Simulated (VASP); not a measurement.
Na3TeF, 5 atoms in the cell. The structure is cubic, space group Pm-3m (No. 221). Conventional cell: a = 4.606 Å, b = 4.606 Å, c = 4.606 Å, α = 90.00°, β = 90.00°, γ = 90.00°. Within 4.3 Å of Te (site symmetry m-3m) lie 12 Na at 3.26 Å and 8 F at 3.99 Å. Within 3.0 Å of F (site symmetry m-3m) lie 6 Na at 2.30 Å. Na (site symmetry 4/mmm) has 2 F at 2.30 Å within 3.0 Å. 

```yaml
Program: VASP 6.6.1
Task: single point
Functional: PBE
Potentials_or_basis: VASP PAW PBE potentials, release 64 (Te, F, Na_pv)
Cutoff: 600 eV
k_mesh: 6 × 6 × 6
Occupations: gaussian, width 0.02 eV
Spin: no spin polarisation
Dipole_correction: no
Further_INCAR_settings: ALGO = Normal; EDIFF = 1e-06; NBANDS = 25
```

Potentials or basis: VASP PAW PBE potentials, release 64 (Te, F, Na_pv).

Run with:

```console
$ cat potpaw_PBE.64/Te/POTCAR potpaw_PBE.64/F/POTCAR potpaw_PBE.64/Na_pv/POTCAR > POTCAR
$ mpirun -np 1 vasp_std > vasp.out
```

Hardware: 1 thread of Intel Xeon 8481C, on a shared host.

Q: Estimate the wall time of this run.

A: Wall time 36 s on 1 thread of Intel Xeon 8481C (shared host), peak memory 0.26 GiB. Counts: scf iterations 13, k points 20.
